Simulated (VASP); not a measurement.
# MoSe3 (Pm-3n) in VASP: single point with PBE

Aim: the single point of MoSe3 with PBE.

Everything below comes from runs of VASP 6.6.1. Logs are shortened: lines on timing, memory, paths and dates and some standing lists are left out, and cuts for length are marked.

### 1 The cell of the first run

The structure is cubic, space group Pm-3n (No. 223). The conventional cell has a = 5.266 Å, b = 5.266 Å, c = 5.266 Å, α = 90.00°, β = 90.00°, γ = 90.00°. Mo (site symmetry m-3) has 12 Se at 2.94 Å within 3.9 Å. Se (site symmetry -4m2) has 10 Se at 2.63 to 3.22 Å and 4 Mo at 2.94 Å within 3.5 Å.

The cell was built from a structure type or drawn by symmetry, and may not be a known phase.

### 2 Single point, PBE, collinear spin

File INCAR:

```
SYSTEM = MoSe3
  PREC = Accurate
  ENCUT = 500
  EDIFF = 1E-6
  ISMEAR = 0
  SIGMA = 0.15
  LREAL = .False.
  LASPH = .True.
  NELM = 200
  ALGO = Normal
  ISIF = 2
  LWAVE = .False.
  LCHARG = .False.
  ISPIN = 2
  MAGMOM = 1 1 0 0 0 0 0 0
  LORBIT = 11
  LMAXMIX = 4
  GGA = PE
  NBANDS = 46
  GGA_COMPAT = .False.
```

File KPOINTS:

```
Automatic mesh
0
Gamma
  2 2 2
  0 0 0
```

File POSCAR:

```
MoSe3
1.0
    5.2655617222      0.0000000000      0.0000000000
    0.0000000000      5.2655617222      0.0000000000
    0.0000000000      0.0000000000      5.2655617222
Mo Se
2 6
Direct
    0.0000000000      0.0000000000      0.0000000000
    0.5000000000      0.5000000000      0.5000000000
    0.2500000000      0.0000000000      0.5000000000
    0.5000000000      0.7500000000      0.0000000000
    0.7500000000      0.0000000000      0.5000000000
    0.5000000000      0.2500000000      0.0000000000
    0.0000000000      0.5000000000      0.7500000000
    0.0000000000      0.5000000000      0.2500000000
```

Potentials or basis: VASP PAW PBE potentials, release 64 (Mo_sv, Se).

The run is started by

```
$ cat potpaw_PBE.64/Mo_sv/POTCAR potpaw_PBE.64/Se/POTCAR > POTCAR
$ mpirun -np 1 vasp_std > vasp.out
```

OUTCAR:

```text
SYSTEM = MoSe3
   PREC = Accurate
   ENCUT = 500
   EDIFF = 1E-6
   ISMEAR = 0
   LREAL = .False.
   LASPH = .True.
   NELM = 200
   ISIF = 2
   ISPIN = 2
   LORBIT = 11
   GGA = PE

 ion  position               nearest neighbor table
   1  0.000  0.000  0.000-   3 2.94   4 2.94   5 2.94   6 2.94   7 2.94   8 2.94   3 2.94   5 2.94
                             7 2.94   8 2.94   4 2.94   6 2.94
   2  0.500  0.500  0.500-   3 2.94   4 2.94   5 2.94   6 2.94   7 2.94   8 2.94   4 2.94   6 2.94
                             3 2.94   5 2.94   7 2.94   8 2.94
   3  0.250  0.000  0.500-   5 2.63   5 2.63   1 2.94   1 2.94   2 2.94   2 2.94
   4  0.500  0.750  0.000-   6 2.63   6 2.63   1 2.94   2 2.94   2 2.94   1 2.94
   5  0.750  0.000  0.500-   3 2.63   3 2.63   1 2.94   1 2.94   2 2.94   2 2.94
   6  0.500  0.250  0.000-   4 2.63   4 2.63   1 2.94   2 2.94   2 2.94   1 2.94
   7  0.000  0.500  0.750-   8 2.63   8 2.63   1 2.94   2 2.94   1 2.94   2 2.94
   8  0.000  0.500  0.250-   7 2.63   7 2.63   1 2.94   2 2.94   1 2.94   2 2.94

  LATTYP: Found a simple cubic cell.
 ALAT       =     5.2655617222

  Lattice vectors:

 A1 = (   5.2655617222,   0.0000000000,   0.0000000000)
 A2 = (   0.0000000000,   5.2655617222,   0.0000000000)
 A3 = (   0.0000000000,   0.0000000000,   5.2655617222)

Analysis of symmetry for initial positions (statically):
=====================================================================
 Subroutine PRICEL returns:
 Original cell was already a primitive cell.

 Routine SETGRP: Setting up the symmetry group for a
 simple cubic supercell.

 Subroutine GETGRP returns: Found 48 space group operations
 (whereof 24 operations were pure point group operations)
 out of a pool of 48 trial point group operations.

The static configuration has the point symmetry T_h .
 The point group associated with its full space group is O_h .

Analysis of symmetry for dynamics (positions and initial velocities):
=====================================================================
 Subroutine PRICEL returns:
 Original cell was already a primitive cell.

 Routine SETGRP: Setting up the symmetry group for a
 simple cubic supercell.

 Subroutine GETGRP returns: Found 48 space group operations
 (whereof 24 operations were pure point group operations)
 out of a pool of 48 trial point group operations.

The dynamic configuration has the point symmetry T_h .
 The point group associated with its full space group is O_h .

Analysis of structural, dynamic, and magnetic symmetry:
=====================================================================
 Subroutine PRICEL returns:
 Original cell was already a primitive cell.

 Routine SETGRP: Setting up the symmetry group for a
 simple cubic supercell.

 Subroutine GETGRP returns: Found 48 space group operations
 (whereof 24 operations were pure point group operations)
 out of a pool of 48 trial point group operations.

The overall configuration has the point symmetry T_h .
 The point group associated with its full space group is O_h .

 Subroutine INISYM returns: Found 48 space group operations
 (whereof 24 operations are pure point group operations),
 and found     1 'primitive' translations

----------------------------------------------------------------------------------------

                                     Primitive cell

  volume of cell :     145.9937

  direct lattice vectors                    reciprocal lattice vectors
     5.265561722  0.000000000  0.000000000     0.189913261  0.000000000  0.000000000
     0.000000000  5.265561722  0.000000000     0.000000000  0.189913261  0.000000000
     0.000000000  0.000000000  5.265561722     0.000000000  0.000000000  0.189913261

  length of vectors
     5.265561722  5.265561722  5.265561722     0.189913261  0.189913261  0.189913261

  position of ions in fractional coordinates (direct lattice)
     0.000000000  0.000000000  0.000000000
     0.500000000  0.500000000  0.500000000
     0.250000000  0.000000000  0.500000000
     0.500000000  0.750000000  0.000000000
     0.750000000  0.000000000  0.500000000
     0.500000000  0.250000000  0.000000000
     0.000000000  0.500000000  0.750000000
     0.000000000  0.500000000  0.250000000

  ion indices of the primitive-cell ions
   primitive index   ion index
                 1           1
                 2           2
                 3           3
[... 39 lines left out ...]
   number of dos      NEDOS =    301   number of ions     NIONS =      8
   total plane-waves  NPLWV =  64000
   dimension x,y,z NGX =    40 NGY =   40 NGZ =   40
   dimension x,y,z NGXF=    80 NGYF=   80 NGZF=   80
   ions per type =               2   6
   NGX,Y,Z   is equivalent  to a cutoff of  12.63, 12.63, 12.63 a.u.
   NGXF,Y,Z  is equivalent  to a cutoff of  25.26, 25.26, 25.26 a.u.
 SYSTEM =  MoSe3
   PREC   = accura    normal or accurate (medium, high low for compatibility)
   ISTART =      0    job   : 0-new  1-cont  2-samecut
   ICHARG =      2    charge: 1-file 2-atom 10-const
   ISPIN  =      2    spin polarized calculation?
   LNONCOLLINEAR =      F non collinear calculations
   LSORBIT =      F    spin-orbit coupling
   LASPH  =      T    aspherical Exc in radial PAW
   ENCUT  =  500.0 eV  36.75 Ry    6.06 a.u.   9.60  9.60  9.60*2*pi/ulx,y,z
   NELM   =    200;   NELMIN=  2; NELMDL= -5     # of ELM steps
   EDIFF  = 0.1E-05   stopping-criterion for ELM
   LREAL  =      F    real-space projection
[... 7 lines left out ...]
   TEBEG  =    0.0;   TEEND  =   0.0 temperature during run
   PSTRESS=    0.0 pullay stress
   NELECT =      64.0000    total number of electrons
   NUPDOWN=      -1.0000    fix difference up-down
   EMIN   =  10.00;   EMAX   =-10.00  energy-range for DOS
   EFERMI =   0.00;   METHOD = LEGACY
   ISMEAR =     0;   SIGMA  =   0.15  broadening in eV -4-tet -1-fermi 0-gaus
   EFERMI_NEDOS =   21; number of points for ismear=-14 and -15
   IALGO  =     38    algorithm
   IMIX   =      4    mixing-type and parameters
     AMIX     =   0.40;   BMIX     =  1.00
     AMIX_MAG =   1.60;   BMIX_MAG =  1.00
  volume/ion in A,a.u.               =      18.25       123.15
  Fermi-wavevector in a.u.,A,eV,Ry     =   1.243627  2.350114 21.042878  1.546608
  Thomas-Fermi vector in A             =   2.377929
   LORBIT       =     11    0 simple, 1 ext, 2 COOP (PROOUT), +10 PAW based schemes
   GGA     = PE    functional components
   LHFCALC =     F    Hartree Fock is set to
   AEXX    =    0.0000 exact exchange contribution
   IVDW    =     0    specifies the selected vdW correction
   LEPSILON=     F    determine dielectric tensor
   LRPA    =     F    only Hartree local field effects (RPA)
 spin polarized calculation
 Gauss-broadening in eV      SIGMA  =   0.15
  energy-cutoff  :      500.00
  volume of cell :      145.99
 maximum number of plane-waves:      3743
 NGX is ok and might be reduce to    40
   NGX = 19   NGY = 19   NGZ = 19

 number of electron      63.9999995 magnetization       0.0012750

 Free energy of the ion-electron system (eV)
  ---------------------------------------------------
  ext. energy  EPLUGINS =         0.00000000
  ---------------------------------------------------
  free energy    TOTEN  =       -40.10673011 eV

  energy without entropy =      -40.05675317  energy(sigma->0) =      -40.08174164

 E-fermi :   7.8034     XC(G=0): -11.4232

 val. band max:        7.6442566005   @ k =   0.5000   0.5000   0.0000
 cond. band min:       7.9260811474   @ k =   0.0000   0.0000   0.0000
 fundamental gap:      0.2818245469
 Fermi energy:         7.8033704495

 spin component 1

 k-point     1 :       0.0000    0.0000    0.0000
  band No.  band energies     occupation
      1     -53.5523      1.00000
      2     -53.5520      1.00000
      3     -27.6086      1.00000
      4     -27.6086      1.00000
      5     -27.6086      1.00000
      6     -27.6035      1.00000
[... 177 lines left out ...]
     43      14.2443      0.00000
     44      14.2443      0.00000
 Fermi energy:         7.8033704495

 spin component 2

 k-point     1 :       0.0000    0.0000    0.0000
  band No.  band energies     occupation
      1     -53.5518      1.00000
      2     -53.5514      1.00000
      3     -27.6080      1.00000
      4     -27.6080      1.00000
      5     -27.6080      1.00000
      6     -27.6029      1.00000
[... 177 lines left out ...]
     43      14.2444      0.00000
     44      14.2444      0.00000
 [bands above 44 left out]

------------------------ aborting loop because EDIFF is reached ----------------------------------------

  FORCE on cell =-STRESS in cart. coord.  units (eV):
  Direction    XX          YY          ZZ          XY          YZ          ZX
  --------------------------------------------------------------------------------------
  -------------------------------------------------------------------------------------
  Total        0.0720199      0.0720199      0.0720199      0.0000000      0.0000000     -0.0000000
  in kB        0.7903674      0.7903674      0.7903674      0.0000000      0.0000000     -0.0000000
  external PRESSURE =       0.7903674 kB  Pullay stress =       0.0000000 kB

 VOLUME and BASIS-vectors are now :
 -----------------------------------------------------------------------------
  energy-cutoff  :      500.00
  volume of cell :      145.99
      direct lattice vectors                 reciprocal lattice vectors
     5.265561722  0.000000000  0.000000000     0.189913261  0.000000000  0.000000000
     0.000000000  5.265561722  0.000000000     0.000000000  0.189913261  0.000000000
     0.000000000  0.000000000  5.265561722     0.000000000  0.000000000  0.189913261

 POSITION                                       TOTAL-FORCE (eV/Angst)
 -----------------------------------------------------------------------------------
      0.00000      0.00000      0.00000        -0.000000     -0.000000      0.000000
      2.63278      2.63278      2.63278        -0.000000     -0.000000      0.000000
      1.31639      0.00000      2.63278        -0.000000     -0.000000     -0.000000
      2.63278      3.94917      0.00000        -0.000000     -0.000000     -0.000000
      3.94917      0.00000      2.63278         0.000000      0.000000     -0.000000
      2.63278      1.31639      0.00000         0.000000     -0.000000      0.000000
      0.00000      2.63278      3.94917         0.000000      0.000000     -0.000000
      0.00000      2.63278      1.31639        -0.000000     -0.000000      0.000000
 -----------------------------------------------------------------------------------
    total drift:                                0.000000      0.000000     -0.000000

  FREE ENERGIE OF THE ION-ELECTRON SYSTEM (eV)
  ---------------------------------------------------
  free  energy   TOTEN  =       -40.1067301067 eV

  energy  without entropy=      -40.0567531671  energy(sigma->0) =      -40.08174164

 total charge

# of ion       s       p       d       tot
------------------------------------------
    1        2.173   6.073   3.795  12.041
    2        2.173   6.073   3.795  12.041
    3        1.536   2.141   0.077   3.755
    4        1.536   2.141   0.077   3.755
    5        1.536   2.141   0.077   3.755
    6        1.536   2.141   0.077   3.755
    7        1.536   2.141   0.077   3.755
    8        1.536   2.141   0.077   3.755
--------------------------------------------------
tot         13.563  24.992   8.053  46.609

 magnetization (x)

# of ion       s       p       d       tot
------------------------------------------
    1        0.000   0.000   0.001   0.001
    2        0.000   0.000   0.001   0.001
    3        0.000  -0.000   0.000  -0.000
    4        0.000  -0.000   0.000  -0.000
    5        0.000  -0.000   0.000  -0.000
    6        0.000  -0.000   0.000  -0.000
    7        0.000  -0.000   0.000  -0.000
    8        0.000  -0.000   0.000  -0.000
--------------------------------------------------
tot          0.000  -0.000   0.001   0.001
```

Run time: 43 s. Hardware: 1 thread of AMD EPYC 9R45 (Zen 5), shared host; peak memory 0.26 GiB.

What came out:

| Item | Value |
| --- | --- |
| Free energy | -40.1067 eV |
| Pressure | 0.1 GPa |
| Band gap on the k mesh | zero (filled and empty bands overlap) |
| Net moment | 0.00 μB per cell |
| Valence electrons inside the program's atomic spheres | Mo 12.04; Se 3.75 |

Levels at points of the mesh, in eV from the Fermi level:
Spin up:
```tsv
k point	band 30	band 31	band 32	band 33	band 34	band 35
(0.00, 0.00, 0.00)	0.12	0.12	0.72	0.72	2.25	2.25
(0.50, 0.00, 0.00)	-0.38	-0.37	-0.37	0.49	0.49	1.04
(0.50, 0.50, 0.00)	-0.66	-0.20	-0.16	-0.16	0.19	0.19
(0.50, 0.50, 0.50)	-2.24	-2.24	-2.24	0.96	0.96	0.96
```
Spin down:
```tsv
k point	band 30	band 31	band 32	band 33	band 34	band 35
(0.00, 0.00, 0.00)	0.12	0.12	0.72	0.72	2.25	2.25
(0.50, 0.00, 0.00)	-0.38	-0.37	-0.37	0.49	0.49	1.04
(0.50, 0.50, 0.00)	-0.66	-0.20	-0.16	-0.16	0.19	0.19
(0.50, 0.50, 0.50)	-2.24	-2.24	-2.24	0.96	0.96	0.96
```

Caveat: the k points lie up to 0.60 Å⁻¹ apart, too coarse for converged energies and pressures of a metal.
